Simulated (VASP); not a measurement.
Set up this calculation in VASP 6.6.1, as the native input.

- Task: single point
- Functional: PBEsol
- Potentials or basis: VASP PAW PBE potentials, release 64 (Y_sv)
- Cutoff: 520 eV
- k mesh: 8 × 8 × 5
- Occupations: fermi-dirac, width 0.05 eV
- Spin: no spin polarisation
- Dipole correction: no
- Further INCAR settings: ALGO = Normal; EDIFF = 1e-06; NBANDS = 18

The structure of Y lies in POSCAR:

```
Y
1.0
    3.5916950408      0.0000000000      0.0000000000
   -1.7958475204      3.1104991479      0.0000000000
    0.0000000000      0.0000000000      5.6090295496
Y
2
Direct
    0.3333333333      0.6666666667      0.2500000000
    0.6666666667      0.3333333333      0.7500000000
```

The input as run:

INCAR

```
SYSTEM = Y
ALGO = Normal ; EDIFF = 1E-6
ENCUT = 520 ; GGA = PS
ISIF = 2 ; ISMEAR = -1
LASPH = .True. ; LCHARG = .False.
LREAL = .False. ; LWAVE = .False.
NBANDS = 18 ; NELM = 60
PREC = Accurate ; SIGMA = 0.05
```

KPOINTS

```
k-points
0
Gamma
  8 8 5
  0 0 0
```

Potentials or basis: VASP PAW PBE potentials, release 64 (Y_sv).

The run is started by

```bash
$ cat potpaw_PBE.64/Y_sv/POTCAR > POTCAR
$ mpirun -np 1 vasp_std > vasp.out
```

Results of the run:

```json
{"Pressure": "-0.1 GPa", "Band gap on the k mesh": "zero (bands 11 and 12 overlap by 1.50 eV)"}
```

Caveat: the PAW data sets were made with another functional, which shifts forces and pressure a little.

It took 43 s on 1 thread of Intel(R) Xeon(R) Platinum 8375C CPU @ 2.90GHz (Ice Lake) (shared host), peak memory 0.2 GiB.
